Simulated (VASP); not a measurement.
# CrGe4Mo (Cmmm) in VASP: a series of runs

CrGe4Mo is run at these levels: PBE; tasks: single point.

Program: VASP 6.6.1. These are calculated values, not measurements. Logs are shortened: lines on timing, memory, paths and dates and some standing lists are left out, and cuts for length are marked.

## (1) The cell of the first run

Symmetry: Cmmm, No. 65, orthorhombic system. Conventional cell: a = 4.656 Å, b = 8.186 Å, c = 4.654 Å, α = 90.00°, β = 90.00°, γ = 90.00°. Within 3.5 Å of Cr (site symmetry mmm) lie 10 Ge at 2.67 to 2.77 Å and 4 Mo at 3.29 Å. Ge (site symmetry m2m) has 9 Ge at 2.65 to 3.29 Å and 2 Mo at 2.68 Å and 3 Cr at 2.68 to 2.77 Å within 3.5 Å. Ge (site symmetry m2m) has 9 Ge at 2.62 to 3.29 Å and 2 Cr at 2.67 Å and 3 Mo at 2.67 to 2.78 Å within 3.5 Å. Within 3.5 Å of Mo (site symmetry mmm) lie 10 Ge at 2.67 to 2.78 Å and 4 Cr at 3.29 Å.

## (2) Single point, PBE

INCAR reads:

```
SYSTEM = CrGe4Mo
ALGO = Normal
EDIFF = 1E-6
ENCUT = 520
GGA = PE
ISIF = 2
ISMEAR = 0
LASPH = .True.
LCHARG = .False.
LREAL = .False.
LWAVE = .False.
NBANDS = 50
NELM = 80
PREC = Accurate
SIGMA = 0.1
```

KPOINTS reads:

```
k-points
0
Gamma
  10 10 8
  0 0 0
```

POSCAR reads:

```
CrGe4Mo
1.0
    2.3277634374     -4.0928126573      0.0000000000
    2.3277634374      4.0928126573      0.0000000000
    0.0000000000      0.0000000000      4.6537340974
Cr Ge Mo
1 4 1
Direct
    0.0000000000      0.0000000000      0.0000000000
    0.6619036709      0.3380963291      0.0000000000
    0.1599667418      0.8400332582      0.5000000000
    0.3380963291      0.6619036709      0.0000000000
    0.8400332582      0.1599667418      0.5000000000
    0.5000000000      0.5000000000      0.5000000000
```

Potentials or basis: VASP PAW PBE potentials, release 64 (Cr_pv, Ge_d, Mo_sv).

Launch:

```
$ cat potpaw_PBE.64/Cr_pv/POTCAR potpaw_PBE.64/Ge_d/POTCAR potpaw_PBE.64/Mo_sv/POTCAR > POTCAR
$ mpirun -np 1 vasp_std > vasp.out
```

OUTCAR:

```text
SYSTEM = CrGe4Mo
   EDIFF = 1E-6
   ENCUT = 520
   GGA = PE
   ISIF = 2
   ISMEAR = 0
   LASPH = .True.
   LREAL = .False.
   NELM = 80
   PREC = Accurate

 ion  position               nearest neighbor table
   1  0.000  0.000  0.000-   3 2.67   5 2.67   3 2.67   5 2.67   2 2.68   4 2.68   2 2.68   4 2.68
                             4 2.77   2 2.77   6 3.29   6 3.29   6 3.29   6 3.29
   2  0.662  0.338  0.000-   4 2.65   6 2.68   6 2.68   1 2.68   1 2.68   4 2.74   4 2.74   5 2.75
                             5 2.75   1 2.77
   3  0.160  0.840  0.500-   5 2.62   1 2.67   1 2.67   6 2.67   6 2.67   4 2.75   4 2.75   5 2.76
                             5 2.76   6 2.78
   4  0.338  0.662  0.000-   2 2.65   6 2.68   6 2.68   1 2.68   1 2.68   2 2.74   2 2.74   3 2.75
                             3 2.75   1 2.77
   5  0.840  0.160  0.500-   3 2.62   1 2.67   1 2.67   6 2.67   6 2.67   2 2.75   2 2.75   3 2.76
                             3 2.76   6 2.78
   6  0.500  0.500  0.500-   3 2.67   5 2.67   3 2.67   5 2.67   2 2.68   4 2.68   2 2.68   4 2.68
                             3 2.78   5 2.78   1 3.29   1 3.29   1 3.29   1 3.29

  LATTYP: Found a base centered orthorhombic cell.
 ALAT       =     4.6555268748
 B/A-ratio  =     1.7582597061
 C/A-ratio  =     0.9996149142

  Lattice vectors:

 A1 = (   2.3277634374,  -4.0928126573,   0.0000000000)
 A2 = (   2.3277634374,   4.0928126573,   0.0000000000)
 A3 = (   0.0000000000,   0.0000000000,   4.6537340974)

Analysis of symmetry for initial positions (statically):
=====================================================================
 Subroutine PRICEL returns:
 Original cell was already a primitive cell.

 Routine SETGRP: Setting up the symmetry group for a
 base centered orthorhombic supercell.

 Subroutine GETGRP returns: Found  8 space group operations
 (whereof  8 operations were pure point group operations)
 out of a pool of  8 trial point group operations.

The static configuration has the point symmetry D_2h.

Analysis of symmetry for dynamics (positions and initial velocities):
=====================================================================
 Subroutine PRICEL returns:
 Original cell was already a primitive cell.

 Routine SETGRP: Setting up the symmetry group for a
 base centered orthorhombic supercell.

 Subroutine GETGRP returns: Found  8 space group operations
 (whereof  8 operations were pure point group operations)
 out of a pool of  8 trial point group operations.

The dynamic configuration has the point symmetry D_2h.

 Subroutine INISYM returns: Found  8 space group operations
 (whereof  8 operations are pure point group operations),
 and found     1 'primitive' translations

----------------------------------------------------------------------------------------

                                     Primitive cell

  volume of cell :      88.6732

  direct lattice vectors                    reciprocal lattice vectors
     2.327763437 -4.092812657  0.000000000     0.214798459 -0.122165377  0.000000000
     2.327763437  4.092812657  0.000000000     0.214798459  0.122165377  0.000000000
     0.000000000  0.000000000  4.653734097     0.000000000  0.000000000  0.214881207

  length of vectors
     4.708460265  4.708460265  4.653734097     0.247108797  0.247108797  0.214881207

  position of ions in fractional coordinates (direct lattice)
     0.000000000  0.000000000  0.000000000
     0.661903671  0.338096329  0.000000000
     0.159966742  0.840033258  0.500000000
     0.338096329  0.661903671  0.000000000
     0.840033258  0.159966742  0.500000000
     0.500000000  0.500000000  0.500000000

  ion indices of the primitive-cell ions
   primitive index   ion index
                 1           1
                 2           2
                 3           3
                 4           4
                 5           5
                 6           6

----------------------------------------------------------------------------------------

 KPOINTS: k-points

Automatic generation of k-mesh.
 Grid dimensions read from file:
 generate k-points for:   10   10    8

 Generating k-lattice:

  Cartesian coordinates                     Fractional coordinates (reciprocal lattice)
     0.021479846 -0.012216538  0.000000000     0.100000000  0.000000000  0.000000000
     0.021479846  0.012216538  0.000000000     0.000000000  0.100000000  0.000000000
     0.000000000  0.000000000  0.026860151     0.000000000  0.000000000  0.125000000

  Length of vectors
     0.024710880  0.024710880  0.026860151

  Shift w.r.t. Gamma in fractional coordinates (k-lattice)
     0.000000000  0.000000000  0.000000000

 Subroutine IBZKPT returns following result:
 ===========================================

 Found    155 irreducible k-points:

 Following reciprocal coordinates:
            Coordinates               Weight
  0.000000  0.000000  0.000000      1.000000
  0.100000  0.000000  0.000000      4.000000
  0.200000  0.000000  0.000000      4.000000
  0.300000  0.000000  0.000000      4.000000
  0.400000  0.000000  0.000000      4.000000
  0.500000  0.000000  0.000000      2.000000
[... 16 lines left out ...]
  0.300000  0.300000  0.000000      2.000000
  0.400000  0.300000  0.000000      4.000000
 [... further k-points ...]
   k-points           NKPTS =    155   k-points in BZ     NKDIM =    155   number of bands    NBANDS=     50
   number of dos      NEDOS =    301   number of ions     NIONS =      6
   total plane-waves  NPLWV =  46656
   dimension x,y,z NGX =    36 NGY =   36 NGZ =   36
   dimension x,y,z NGXF=    72 NGYF=   72 NGZF=   72
   ions per type =               1   4   1
   NGX,Y,Z   is equivalent  to a cutoff of  12.71, 12.71, 12.86 a.u.
   NGXF,Y,Z  is equivalent  to a cutoff of  25.42, 25.42, 25.72 a.u.
 SYSTEM =  CrGe4Mo
   PREC   = accura    normal or accurate (medium, high low for compatibility)
   ISTART =      0    job   : 0-new  1-cont  2-samecut
   ICHARG =      2    charge: 1-file 2-atom 10-const
   ISPIN  =      1    spin polarized calculation?
   LNONCOLLINEAR =      F non collinear calculations
   LSORBIT =      F    spin-orbit coupling
   LASPH  =      T    aspherical Exc in radial PAW
   ENCUT  =  520.0 eV  38.22 Ry    6.18 a.u.   8.75  8.75  8.65*2*pi/ulx,y,z
   NELM   =     80;   NELMIN=  2; NELMDL= -5     # of ELM steps
   EDIFF  = 0.1E-05   stopping-criterion for ELM
   LREAL  =      F    real-space projection
   EDIFFG = 0.1E-04   stopping-criterion for IOM
   NSW    =      0    number of steps for IOM
   IBRION =     -1    ionic relax: 0-MD 1-quasi-New 2-CG
   NFREE  =      0    steps in history (QN), initial steepest desc. (CG)
   ISIF   =      2    stress and relaxation
   ISYM   =      2    0-nonsym 1-usesym 2-fastsym
   POTIM  = 0.5000    time-step for ionic-motion
   TEBEG  =    0.0;   TEEND  =   0.0 temperature during run
   PSTRESS=    0.0 pullay stress
   NELECT =      82.0000    total number of electrons
   NUPDOWN=      -1.0000    fix difference up-down
   EMIN   =  10.00;   EMAX   =-10.00  energy-range for DOS
   EFERMI =   0.00;   METHOD = LEGACY
   ISMEAR =     0;   SIGMA  =   0.10  broadening in eV -4-tet -1-fermi 0-gaus
   EFERMI_NEDOS =   21; number of points for ismear=-14 and -15
   IALGO  =     38    algorithm
   IMIX   =      4    mixing-type and parameters
     AMIX     =   0.40;   BMIX     =  1.00
     AMIX_MAG =   1.60;   BMIX_MAG =  1.00
  volume/ion in A,a.u.               =      14.78        99.73
  Fermi-wavevector in a.u.,A,eV,Ry     =   1.594956  3.014030 34.611649  2.543884
  Thomas-Fermi vector in A             =   2.692950
   LORBIT       =      0    0 simple, 1 ext, 2 COOP (PROOUT), +10 PAW based schemes
   GGA     = PE    functional components
   LHFCALC =     F    Hartree Fock is set to
   AEXX    =    0.0000 exact exchange contribution
   IVDW    =     0    specifies the selected vdW correction
   LEPSILON=     F    determine dielectric tensor
   LRPA    =     F    only Hartree local field effects (RPA)
 non-spin polarized calculation
 Gauss-broadening in eV      SIGMA  =   0.10
  energy-cutoff  :      520.00
  volume of cell :       88.67
 maximum number of plane-waves:      2421
   NGX = 17   NGY = 17   NGZ = 17

 number of electron      82.0000033 magnetization

 Free energy of the ion-electron system (eV)
  ---------------------------------------------------
  ext. energy  EPLUGINS =         0.00000000
  ---------------------------------------------------
  free energy    TOTEN  =       -38.65757929 eV

  energy without entropy =      -38.65121910  energy(sigma->0) =      -38.65439919

 E-fermi :   9.8452     XC(G=0): -12.7169

 val. band max:        9.8332213932   @ k =  -0.3000   0.2000   0.0000
 cond. band min:       9.8608345824   @ k =   0.5000   0.4000   0.0000
 fundamental gap:      0.0276131892
 Fermi energy:         9.8451844719

 k-point     1 :       0.0000    0.0000    0.0000
  band No.  band energies     occupation
      1     -50.9643      2.00000
      2     -33.1148      2.00000
      3     -33.1087      2.00000
      4     -33.0397      2.00000
      5     -25.1410      2.00000
      6     -25.1316      2.00000
[... 42 lines left out ...]
     49      13.5284      0.00000
     50      13.7002      0.00000

 k-point     2 :       0.1000    0.0000    0.0000
  band No.  band energies     occupation
      1     -50.9643      2.00000
      2     -33.1148      2.00000
      3     -33.1087      2.00000
      4     -33.0398      2.00000
      5     -25.1416      2.00000
      6     -25.1316      2.00000
[... 42 lines left out ...]
     49      13.4044      0.00000
     50      13.9174      0.00000

 k-point     3 :       0.2000    0.0000    0.0000
  band No.  band energies     occupation
      1     -50.9643      2.00000
      2     -33.1148      2.00000
      3     -33.1089      2.00000
      4     -33.0398      2.00000
      5     -25.1431      2.00000
      6     -25.1317      2.00000
[... 42 lines left out ...]
     49      13.9640      0.00000
     50      14.1021      0.00000

 k-point     4 :       0.3000    0.0000    0.0000
  band No.  band energies     occupation
      1     -50.9642      2.00000
      2     -33.1148      2.00000
      3     -33.1090      2.00000
      4     -33.0399      2.00000
      5     -25.1449      2.00000
      6     -25.1317      2.00000
[... 999 lines left out ...]
 k-point    23 :       0.3000    0.3000    0.0000
  band No.  band energies     occupation
      1     -50.9641      2.00000
      2     -33.1147      2.00000
      3     -33.1092      2.00000
      4     -33.0401      2.00000
      5     -25.1463      2.00000
      6     -25.1316      2.00000
[... 42 lines left out ...]
     49      13.6161      0.00000
     50      14.2782      0.00000

 k-point    24 :       0.4000    0.3000    0.0000
  band No.  band energies     occupation
      1     -50.9641      2.00000
      2     -33.1147      2.00000
      3     -33.1091      2.00000
      4     -33.0402      2.00000
      5     -25.1449      2.00000
      6     -25.1315      2.00000
[... 42 lines left out ...]
     49      14.0995      0.00000
     50      14.4137      0.00000

 [... further k-points ...]
[... 5 lines left out ...]
  --------------------------------------------------------------------------------------
  -------------------------------------------------------------------------------------
  Total        0.1144793      0.1357102      0.1215814      0.0000000      0.0000000      0.0000000
  in kB        2.0684514      2.4520579      2.1967742      0.0000000      0.0000000      0.0000000
  external PRESSURE =       2.2390945 kB  Pullay stress =       0.0000000 kB

 VOLUME and BASIS-vectors are now :
 -----------------------------------------------------------------------------
  energy-cutoff  :      520.00
  volume of cell :       88.67
      direct lattice vectors                 reciprocal lattice vectors
     2.327763437 -4.092812657  0.000000000     0.214798459 -0.122165377  0.000000000
     2.327763437  4.092812657  0.000000000     0.214798459  0.122165377  0.000000000
     0.000000000  0.000000000  4.653734097     0.000000000  0.000000000  0.214881207

 POSITION                                       TOTAL-FORCE (eV/Angst)
 -----------------------------------------------------------------------------------
      0.00000      0.00000      0.00000         0.000000     -0.000000      0.000000
      2.32776     -1.32528      0.00000        -0.000000     -0.005129      0.000000
      2.32776      2.78338      2.32687        -0.000000      0.000930     -0.000000
      2.32776      1.32528      0.00000        -0.000000      0.005129     -0.000000
      2.32776     -2.78338      2.32687        -0.000000     -0.000930      0.000000
      2.32776      0.00000      2.32687        -0.000000     -0.000000      0.000000
 -----------------------------------------------------------------------------------
    total drift:                                0.000000     -0.000000      0.000000

  FREE ENERGIE OF THE ION-ELECTRON SYSTEM (eV)
  ---------------------------------------------------
  free  energy   TOTEN  =       -38.6575792867 eV

  energy  without entropy=      -38.6512191007  energy(sigma->0) =      -38.65439919
```

Run time: 6.9 min. Hardware: 1 thread of Intel Xeon 6975P-C (Granite Rapids), shared host; peak memory 0.64 GiB.

Results:

```yaml
Free_energy: -38.6576 eV
Pressure: 0.2 GPa
Largest_force: 0.005 eV/Å
Band_gap_on_the_k_mesh: zero (bands 41 and 42 overlap by 0.42 eV)
```

Forces on the atoms (eV/Å):
```
Cr   0.000  0.000  0.000
Ge   0.000 -0.005  0.000
Ge   0.000  0.001  0.000
Ge   0.000  0.005  0.000
Ge   0.000 -0.001  0.000
Mo   0.000  0.000  0.000
```

Caveat: the run has no spin polarisation.

## (3) Single point, PBE

INCAR reads:

```
PREC = Accurate
ENCUT = 520
EDIFF = 1E-7
ISMEAR = 0
SIGMA = 0.1
LREAL = False
LASPH = True
NELM = 100
ALGO = Normal
ISIF = 2
LWAVE = False
LCHARG = False
GGA = PE
NBANDS = 50
```

KPOINTS reads:

```
Automatic mesh
0
Gamma
  10 10 8
```

POSCAR is that of step 2.

Potentials or basis: VASP PAW PBE potentials, release 64 (Cr_pv, Ge_d, Mo_sv).

Launch:

```
$ cat potpaw_PBE.64/Cr_pv/POTCAR potpaw_PBE.64/Ge_d/POTCAR potpaw_PBE.64/Mo_sv/POTCAR > POTCAR
$ mpirun -np 1 vasp_std > vasp.out
```

Run time: 7.1 min. Hardware: 1 thread of Intel Xeon 6975P-C (Granite Rapids), shared host; peak memory 0.64 GiB.

Results (log left out):

* Free energy: -38.6576 eV
* Pressure: 0.2 GPa
* Largest force: 0.005 eV/Å
* Band gap on the k mesh: zero (bands 41 and 42 overlap by 0.42 eV)

Forces in eV/Å, atoms in the order of the input:
```
Cr   0.000  0.000  0.000
Ge   0.000 -0.005  0.000
Ge   0.000  0.001  0.000
Ge   0.000  0.005  0.000
Ge   0.000 -0.001  0.000
Mo   0.000  0.000  0.000
```

Levels at points of the mesh, in eV from the Fermi level:
```csv
k point,band 39,band 40,band 41,band 42,band 43,band 44
"(0.00, 0.00, 0.00)",-1.65,-1.37,0.19,1.21,1.30,2.19
"(0.50, 0.00, 0.00)",-1.79,-1.29,-1.10,0.74,0.81,1.53
"(0.50, 0.50, 0.00)",-0.40,-0.39,-0.28,-0.21,0.21,1.20
"(0.00, 0.00, 0.50)",-1.75,-1.49,-1.21,1.13,1.76,1.98
"(0.50, 0.00, 0.50)",-1.45,-0.12,-0.12,1.06,1.29,2.27
"(0.50, 0.50, 0.50)",-1.04,-0.56,-0.38,0.21,0.58,0.68
```

Caveat: the run has no spin polarisation. Spin polarisation is off, so any magnetic state and its effect on volume and gap are missing.
